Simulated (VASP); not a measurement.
# TiSi12N16 (a cell with a defect) in VASP: notebook

The runs below take TiSi12N16 (a cell with a defect) through single point, with PBE.

Program: VASP 6.6.1. These are calculated values, not measurements. Logs are shortened: lines on timing, memory, paths and dates and some standing lists are left out, and cuts for length are marked.

### 1 The cell of the first run

The cell holds a defect, 29 atoms: a = 7.663 Å, b = 7.663 Å, c = 5.852 Å, α = 90.00°, β = 90.00°, γ = 120.00°.

### 2 Single point, PBE

Input file INCAR:

```
PREC = Accurate
ENCUT = 520
EDIFF = 1E-6
ISMEAR = -1
SIGMA = 0.01
LREAL = False
LASPH = True
NELM = 120
ALGO = Normal
ISIF = 2
LWAVE = False
LCHARG = False
GGA = PE
NBANDS = 90
GGA_COMPAT = False
```

Input file KPOINTS:

```
regular mesh
0
Gamma
  1 1 1
```

Input file POSCAR:

```
TiSi12N16
1.0
    7.6633883300      0.0000000000      0.0000000000
   -3.8316941700      6.6366889800      0.0000000000
    0.0000000000      0.0000000000      5.8522780000
Si N Ti
12 16 1
Direct
    0.2228229299      0.8180654565      0.3753615259
    0.4006478818      0.2265771388      0.1278794343
    0.8284971330      0.5936854977      0.1271279321
    0.1800995355      0.4142871556      0.3754679802
    0.6014350649      0.7798533298      0.3757384731
    0.7764793605      0.1813722179      0.1265633656
    0.2285304855      0.8146685819      0.8745749946
    0.4006583724      0.2268379616      0.6229353766
    0.8285896014      0.5937013188      0.6227400681
    0.1734964355      0.4087370989      0.8752248270
    0.5922556871      0.7748808202      0.8751727105
    0.7754917220      0.1813845735      0.6239823194
    0.3402543095      0.6736536869      0.3757806789
    0.6613650848      0.3312585548      0.1246085712
    0.9650803125      0.6627708505      0.3750272971
    0.2763064860      0.9605458413      0.1228765961
    0.6810548363      0.7181404785      0.1210323570
    0.3323595012      0.3024808012      0.3753886948
    0.0374155590      0.3415906647      0.1271334000
    0.7091274267      0.0405081511      0.3752496037
    0.3366184484      0.6669467280      0.8752027843
    0.6612661594      0.3317102861      0.6259446322
    0.9681920839      0.6456172668      0.8746397557
    0.2780550195      0.9611559347      0.6272962426
    0.6821150755      0.7188681004      0.6299382907
    0.3102739755      0.2799484812      0.8754350015
    0.0368439587      0.3402574698      0.6235566731
    0.7207546318      0.0428073398      0.8752699376
   -0.0387310422     -0.0750122541     -0.1231214580
```

Potentials or basis: VASP PAW PBE potentials, release 64 (Si, N, Ti_sv).

On the command line:

```console
> cat potpaw_PBE.64/Si/POTCAR potpaw_PBE.64/N/POTCAR potpaw_PBE.64/Ti_sv/POTCAR > POTCAR
> mpirun -np 1 vasp_gam > vasp.out
```

OUTCAR:

```text
PREC = Accurate
   ENCUT = 520
   EDIFF = 1E-6
   ISMEAR = -1
   LREAL = False
   LASPH = True
   NELM = 120
   ISIF = 2
   GGA = PE

 ion  position               nearest neighbor table
   1  0.223  0.818  0.375-  15 1.72  13 1.74  24 1.76  16 1.76   7 2.92   7 2.93   4 2.94   9 3.00
                             3 3.00   5 3.06   2 3.08   8 3.08
   2  0.401  0.227  0.128-  18 1.74  14 1.74  26 1.76  16 1.77   8 2.90   8 2.96   6 3.07   3 3.07
                             4 3.08   1 3.08  10 3.10   7 3.12
   3  0.828  0.594  0.127-  15 1.71  23 1.75  14 1.76  17 1.81  29 2.65   9 2.90   9 2.95   6 2.98
                             1 3.00   7 3.04   2 3.07   5 3.11  11 3.15
   4  0.180  0.414  0.375-  19 1.73  27 1.74  13 1.74  18 1.76  10 2.93  10 2.93   1 2.94   5 3.04
                             6 3.06  12 3.06   8 3.07   2 3.08
   5  0.601  0.780  0.376-  20 1.74  13 1.74  25 1.76  17 1.76  11 2.92  11 2.93   4 3.04  12 3.04
                             6 3.04   1 3.06   9 3.10   3 3.11
   6  0.776  0.181  0.127-  20 1.73  28 1.74  19 1.75  14 1.76  12 2.91  12 2.94   3 2.98  10 3.03
                             5 3.04   4 3.06   2 3.07  11 3.08
   7  0.229  0.815  0.875-  21 1.70  24 1.75  23 1.75  16 1.76  29 2.58   1 2.92  10 2.92   1 2.93
                            11 2.95   9 3.04   3 3.04   8 3.12   2 3.12
   8  0.401  0.227  0.623-  18 1.74  22 1.74  26 1.76  24 1.77   2 2.90   2 2.96  12 3.06   9 3.07
                             4 3.07   1 3.08  10 3.10   7 3.12
   9  0.829  0.594  0.623-  15 1.71  23 1.75  22 1.76  25 1.81  29 2.67   3 2.90   3 2.95  12 2.98
                             1 3.00   7 3.04   8 3.07   5 3.10  11 3.15
  10  0.173  0.409  0.875-  19 1.73  27 1.73  21 1.73  26 1.76   7 2.92   4 2.93   4 2.93   6 3.03
                            11 3.03  12 3.03   8 3.10   2 3.10
  11  0.592  0.775  0.875-  21 1.70  25 1.74  17 1.74  28 1.78  29 2.46   5 2.92   5 2.93   7 2.95
                            10 3.03  12 3.08   6 3.08   3 3.15   9 3.15
  12  0.775  0.181  0.624-  20 1.73  28 1.74  27 1.75  22 1.76   6 2.91   6 2.94   9 2.98  10 3.03
                             5 3.04   8 3.06   4 3.06  11 3.08
  13  0.340  0.674  0.376-   4 1.74   1 1.74   5 1.74
  14  0.661  0.331  0.125-   2 1.74   3 1.76   6 1.76
  15  0.965  0.663  0.375-   9 1.71   3 1.71   1 1.72
  16  0.276  0.961  0.123-   7 1.76   1 1.76   2 1.77
  17  0.681  0.718  0.121-  11 1.74   5 1.76   3 1.81
  18  0.332  0.302  0.375-   8 1.74   2 1.74   4 1.76
  19  0.037  0.342  0.127-  10 1.73   4 1.73   6 1.75
  20  0.709  0.041  0.375-   6 1.73  12 1.73   5 1.74
  21  0.337  0.667  0.875-  11 1.70   7 1.70  10 1.73
  22  0.661  0.332  0.626-   8 1.74   9 1.76  12 1.76
  23  0.968  0.646  0.875-   9 1.75   3 1.75   7 1.75  29 2.17
  24  0.278  0.961  0.627-   7 1.75   1 1.76   8 1.77
  25  0.682  0.719  0.630-  11 1.74   5 1.76   9 1.81
  26  0.310  0.280  0.875-  10 1.76   8 1.76   2 1.76
  27  0.037  0.340  0.624-  10 1.73   4 1.74  12 1.75
  28  0.721  0.043  0.875-   6 1.74  12 1.74  11 1.78
  29  0.961  0.925  0.877-  23 2.17  11 2.46   7 2.58   3 2.65   9 2.67

  LATTYP: Found a hexagonal cell.
 ALAT       =     7.6633883300
 C/A-ratio  =     0.7636671597

[... 178 lines left out ...]
   EFERMI_NEDOS =   21; number of points for ismear=-14 and -15
   IALGO  =     38    algorithm
   IMIX   =      4    mixing-type and parameters
     AMIX     =   0.40;   BMIX     =  1.00
     AMIX_MAG =   1.60;   BMIX_MAG =  1.00
  volume/ion in A,a.u.               =      10.26        69.26
  Fermi-wavevector in a.u.,A,eV,Ry     =   1.273166  2.405935 22.054393  1.620952
  Thomas-Fermi vector in A             =   2.406005
   LORBIT       =      0    0 simple, 1 ext, 2 COOP (PROOUT), +10 PAW based schemes
   GGA     = PE    functional components
   LHFCALC =     F    Hartree Fock is set to
   AEXX    =    0.0000 exact exchange contribution
   IVDW    =     0    specifies the selected vdW correction
   LEPSILON=     F    determine dielectric tensor
   LRPA    =     F    only Hartree local field effects (RPA)
 non-spin polarized calculation
  energy-cutoff  :      520.00
  volume of cell :      297.64
 maximum number of plane-waves:      3980
 NGX is ok and might be reduce to    60
   NGX = 29   NGY = 29   NGZ = 21

 number of electron     139.9999996 magnetization

 Free energy of the ion-electron system (eV)
  ---------------------------------------------------
  ext. energy  EPLUGINS =         0.00000000
  ---------------------------------------------------
  free energy    TOTEN  =      -227.76107512 eV

  energy without entropy =     -227.76107505  energy(sigma->0) =     -227.76107508

 E-fermi :  10.4525     XC(G=0): -11.1083

 val. band max:       10.2910941791   @ k =   0.0000   0.0000   0.0000
 cond. band min:      10.6138639812   @ k =   0.0000   0.0000   0.0000
 fundamental gap:      0.3227698021
 Fermi energy:        10.4524770002

 k-point     1 :       0.0000    0.0000    0.0000
  band No.  band energies     occupation
      1     -46.5798      2.00000
      2     -23.3146      2.00000
      3     -22.9846      2.00000
      4     -22.6845      2.00000
      5     -10.9114      2.00000
      6      -9.5738      2.00000
[... 74 lines left out ...]
     81      12.4060      0.00000
     82      12.5507      0.00000
 [bands above 82 left out]

------------------------ aborting loop because EDIFF is reached ----------------------------------------

  FORCE on cell =-STRESS in cart. coord.  units (eV):
  Direction    XX          YY          ZZ          XY          YZ          ZX
  --------------------------------------------------------------------------------------
  -------------------------------------------------------------------------------------
  Total       -4.2194583     -5.3664262     30.7378744     -1.7005326     -0.0921045     -0.0174163
  in kB      -22.7127667    -28.8867376    165.4577704     -9.1537344     -0.4957859     -0.0937497
  external PRESSURE =      37.9527554 kB  Pullay stress =       0.0000000 kB

 VOLUME and BASIS-vectors are now :
 -----------------------------------------------------------------------------
  energy-cutoff  :      520.00
  volume of cell :      297.64
      direct lattice vectors                 reciprocal lattice vectors
     7.663388330  0.000000000  0.000000000     0.130490582  0.075338772  0.000000000
    -3.831694170  6.636688980  0.000000000     0.000000000  0.150677545  0.000000000
     0.000000000  0.000000000  5.852278000     0.000000000  0.000000000  0.170873632

 POSITION                                       TOTAL-FORCE (eV/Angst)
 -----------------------------------------------------------------------------------
     -1.42700      5.42925      2.19672        -0.015461     -0.003898     -0.018838
      2.20215      1.50372      0.74839        -0.008065     -0.013765     -0.007608
      4.07427      3.94011      0.74399        -0.015456      0.002475      0.001611
     -0.20725      2.74950      2.19734        -0.003854     -0.008403     -0.003677
      1.62087      5.17564      2.19893         0.012349      0.004776     -0.024411
      5.25550      1.20371      0.74068         0.007446     -0.030218     -0.009147
[... 21 lines left out ...]
      5.35940      0.28410      5.12232        -0.002686      0.002431      0.001699
      3.82231      6.13886      5.13174        -0.025013      0.023841     -0.004077
 -----------------------------------------------------------------------------------
    total drift:                                0.000272      0.000761      0.000103

  FREE ENERGIE OF THE ION-ELECTRON SYSTEM (eV)
  ---------------------------------------------------
  free  energy   TOTEN  =      -227.7610751160 eV

  energy  without entropy=     -227.7610750488  energy(sigma->0) =     -227.76107508
```

stdout:

```text
POSCAR found type information on POSCAR SiN Ti
 POSCAR found :  3 types and      29 ions
 scaLAPACK will be used
 -----------------------------------------------------------------------------
|                                                                             |
|                                                                             |
|     You have a (more or less) 'large supercell' and for larger cells it     |
|     might be more efficient to use real-space projection operators.         |
|     Therefore, try LREAL= Auto in the INCAR file.                           |
|     Mind: For very accurate calculation, you might also keep the            |
|     reciprocal projection scheme (i.e. LREAL=.FALSE.).                      |
|                                                                             |
 -----------------------------------------------------------------------------

 LDA part: xc-table for (Slater+PW92), standard interpolation
 POSCAR, INCAR and KPOINTS ok, starting setup
 FFT: planning ... GRIDC
 FFT: planning ... GRID_SOFT
 FFT: planning ... GRID
 WAVECAR not read
 entering main loop
```

Wall time 88 s (1 thread of Intel Xeon Platinum 8375C at 2.90GHz (Ice Lake), shared host); peak memory 0.39 GiB.

What came out:

```yaml
Free_energy: -227.7611 eV
Pressure: 3.8 GPa
Largest_force: 0.047 eV/Å
```

Forces in eV/Å, atoms in the order of the input:
```
Si  -0.015 -0.004 -0.019
Si  -0.008 -0.014 -0.008
Si  -0.015  0.002  0.002
Si  -0.004 -0.008 -0.004
Si   0.012  0.005 -0.024
Si   0.007 -0.030 -0.009
Si  -0.021 -0.009  0.041
Si  -0.005 -0.001 -0.002
Si  -0.015  0.001 -0.006
Si  -0.006 -0.009  0.007
Si   0.008  0.006  0.029
Si   0.034 -0.031  0.005
N   -0.008  0.002 -0.005
N    0.011  0.014  0.000
N    0.013  0.005 -0.006
N    0.033  0.009 -0.001
N    0.006 -0.011  0.017
N   -0.005 -0.005  0.000
N   -0.003  0.007  0.001
N   -0.009  0.011  0.001
N    0.000 -0.006 -0.002
N    0.004  0.006 -0.005
N    0.017  0.017  0.025
N    0.002  0.003 -0.015
N   -0.002 -0.013 -0.012
N   -0.006  0.007 -0.004
N    0.001  0.019 -0.005
N   -0.003  0.002  0.002
Ti  -0.025  0.024 -0.004
```

Caveat: the k points lie up to 1.07 Å⁻¹ apart, too coarse for converged energies, forces and pressures.

### 3 Single point, PBE

Input file INCAR:

```
SYSTEM = TiSi12N16
PREC     = Accurate       ! precision mode
ENCUT    = 520            ! plane-wave cutoff, eV
EDIFF    = 1E-6           ! SCF threshold, eV
ISMEAR   = -1             ! smearing method
SIGMA    = 0.01           ! smearing width, eV
LREAL    = .False.        ! projectors in reciprocal space
LASPH    = .True.         ! aspherical terms in the spheres
NELM     = 120            ! most SCF steps
ALGO     = Normal         ! electronic algorithm
ISIF     = 2              ! what is computed and relaxed
LWAVE    = .False.        ! write WAVECAR
LCHARG   = .True.         ! write CHGCAR
GGA      = PE             ! functional
LELF     = .True.         ! ELF
LVHAR    = .True.       
NBANDS   = 90             ! bands
NELECT   = 138.0        
GGA_COMPAT= .False.
```

Input file KPOINTS:

```
regular mesh
0
Gamma
  1 1 1
  0 0 0
```

Input file POSCAR:

```
TiSi12N16
1.0
    7.6633883300      0.0000000000      0.0000000000
   -3.8316941700      6.6366889800      0.0000000000
    0.0000000000      0.0000000000      5.8522780000
Si N Ti
12 16 1
Direct
    0.2131431082      0.8214291820      0.3760889349
    0.4159569361      0.2349870552      0.1329099540
    0.8130809130      0.5908706905      0.1287261131
    0.1829540219      0.4049534351      0.3763572065
    0.5822341197      0.7654220373      0.3764127405
    0.7755503860      0.1724132325      0.1294900892
    0.2213259011      0.8231101407      0.8760609117
    0.4150895692      0.2346316069      0.6201226258
    0.8130573386      0.5903668248      0.6237099468
    0.1811908355      0.4176981938      0.8768306974
    0.5889406984      0.7632658416      0.8767737965
    0.7750435613      0.1723879187      0.6231276095
    0.3220542146      0.6683728910      0.3769060527
    0.6718194173      0.3283260684      0.1193284051
    0.9550336278      0.6595992389      0.3762172610
    0.2718376740      0.9682204514      0.1222916956
    0.6533036360      0.6916210800      0.1284814221
    0.3481346915      0.3112261259      0.3765552491
    0.0412583130      0.3128364168      0.1238169137
    0.6940441179      0.0294440497      0.3763131211
    0.3301287091      0.6737269162      0.8761080728
    0.6711980273      0.3281527892      0.6334316312
    0.9523634382      0.6870947266      0.8763122668
    0.2707190064      0.9678624416      0.6297821122
    0.6558544452      0.6941833517      0.6246034450
    0.3304378256      0.2936738494      0.8768486391
    0.0411737547      0.3113023687      0.6293169942
    0.7343925761      0.0287182359      0.8764077851
    0.0549972744      0.0384630048     -0.1283498494
```

Potentials or basis: VASP PAW PBE potentials, release 64 (Si, N, Ti_sv).

On the command line:

```console
> cat potpaw_PBE.64/Si/POTCAR potpaw_PBE.64/N/POTCAR potpaw_PBE.64/Ti_sv/POTCAR > POTCAR
> mpirun -np 1 vasp_gam > vasp.out
```

OUTCAR:

```text
SYSTEM = TiSi12N16
   PREC = Accurate
   ENCUT = 520
   EDIFF = 1E-6
   ISMEAR = -1
   LREAL = .False.
   LASPH = .True.
   NELM = 120
   ISIF = 2
   GGA = PE
   NELECT = 138.0

 ion  position               nearest neighbor table
   1  0.213  0.821  0.376-  15 1.73  13 1.75  24 1.78  16 1.78   7 2.93   7 2.93   3 3.03   9 3.03
                             5 3.07   4 3.08   2 3.09   8 3.09
   2  0.416  0.235  0.133-  18 1.72  14 1.72  16 1.77  26 1.78  29 2.84   8 2.85   3 2.90   8 3.00
                             6 3.02   4 3.04   1 3.09   7 3.12
   3  0.813  0.591  0.129-  15 1.73  17 1.74  14 1.74  23 1.75   9 2.90   2 2.90   9 2.96  11 3.02
[... 350 lines left out ...]
  in kB     -157.0245249   -142.5034367     28.9633780     35.3553225     -0.3363756      0.1378964
  external PRESSURE =     -90.1881945 kB  Pullay stress =       0.0000000 kB

 VOLUME and BASIS-vectors are now :
 -----------------------------------------------------------------------------
  energy-cutoff  :      520.00
  volume of cell :      297.64
      direct lattice vectors                 reciprocal lattice vectors
     7.663388330  0.000000000  0.000000000     0.130490582  0.075338772  0.000000000
    -3.831694170  6.636688980  0.000000000     0.000000000  0.150677545  0.000000000
     0.000000000  0.000000000  5.852278000     0.000000000  0.000000000  0.170873632

 POSITION                                       TOTAL-FORCE (eV/Angst)
 -----------------------------------------------------------------------------------
     -1.51407      5.45157      2.20098        -0.002609      0.023777     -0.002426
      2.28724      1.55954      0.77783        -0.039836     -0.006386     -0.025476
      3.96692      3.92143      0.75334         0.016157     -0.019115      0.009544
     -0.14961      2.68755      2.20255         0.004985     -0.008527      0.006851
      1.52902      5.07987      2.20287        -0.013854      0.014486      0.002547
      5.28271      1.14425      0.75781        -0.001480      0.016336     -0.000734
[... 21 lines left out ...]
      5.51790      0.19059      5.12898        -0.034012     -0.015512      0.005521
      0.27409      0.25527      5.10114        -0.034061     -0.036797      0.001129
 -----------------------------------------------------------------------------------
    total drift:                               -0.000407      0.000199      0.000971

  FREE ENERGIE OF THE ION-ELECTRON SYSTEM (eV)
  ---------------------------------------------------
  free  energy   TOTEN  =      -247.6833886236 eV

  energy  without entropy=     -247.6805949978  energy(sigma->0) =     -247.68199181
```

stdout:

```text
POSCAR found type information on POSCAR SiN Ti
 POSCAR found :  3 types and      29 ions
 scaLAPACK will be used
 -----------------------------------------------------------------------------
|                                                                             |
|                                                                             |
|     You have a (more or less) 'large supercell' and for larger cells it     |
|     might be more efficient to use real-space projection operators.         |
|     Therefore, try LREAL= Auto in the INCAR file.                           |
|     Mind: For very accurate calculation, you might also keep the            |
|     reciprocal projection scheme (i.e. LREAL=.FALSE.).                      |
|                                                                             |
 -----------------------------------------------------------------------------

 LDA part: xc-table for (Slater+PW92), standard interpolation
 POSCAR, INCAR and KPOINTS ok, starting setup
 FFT: planning ... GRIDC
 FFT: planning ... GRID_SOFT
 FFT: planning ... GRID
 WAVECAR not read
 entering main loop
 the old and the new charge density differ
 old charge density:   140.00000 new  138.00000
    0.428E+01
```

Run time: 1.8 min. Hardware: 1 thread of Intel Xeon Platinum 8375C at 2.90GHz (Ice Lake), shared host; peak memory 0.39 GiB.

What came out:

- Free energy: -247.6834 eV
- Largest force: 0.054 eV/Å

Forces in eV/Å, atoms in the order of the input:
```
Si  -0.003  0.024 -0.002
Si  -0.040 -0.006 -0.025
Si   0.016 -0.019  0.010
Si   0.005 -0.009  0.007
Si  -0.014  0.014  0.003
Si  -0.001  0.016 -0.001
Si   0.018 -0.001  0.000
Si  -0.043 -0.012  0.030
Si   0.013 -0.003 -0.007
Si   0.044 -0.002 -0.005
Si  -0.006  0.022 -0.005
Si   0.015  0.010  0.007
N    0.008 -0.001 -0.001
N   -0.020 -0.001  0.001
N   -0.017  0.003  0.002
N    0.013 -0.007  0.015
N    0.016  0.013 -0.002
N    0.026 -0.014 -0.012
N   -0.021 -0.002 -0.002
N    0.010 -0.012 -0.003
N    0.018  0.007 -0.001
N   -0.014 -0.007  0.001
N    0.014 -0.001  0.002
N    0.031 -0.007 -0.012
N    0.017  0.008 -0.003
N    0.012  0.024  0.000
N   -0.030  0.013 -0.002
N   -0.034 -0.016  0.006
Ti  -0.034 -0.037  0.001
```

Caveat: the k points lie up to 1.07 Å⁻¹ apart, too coarse for converged energies, forces and pressures; the cell carries a net charge on a neutralising background, which shifts energy and pressure; the cell is charged against a uniform background, so pressure and absolute levels hang on convention.
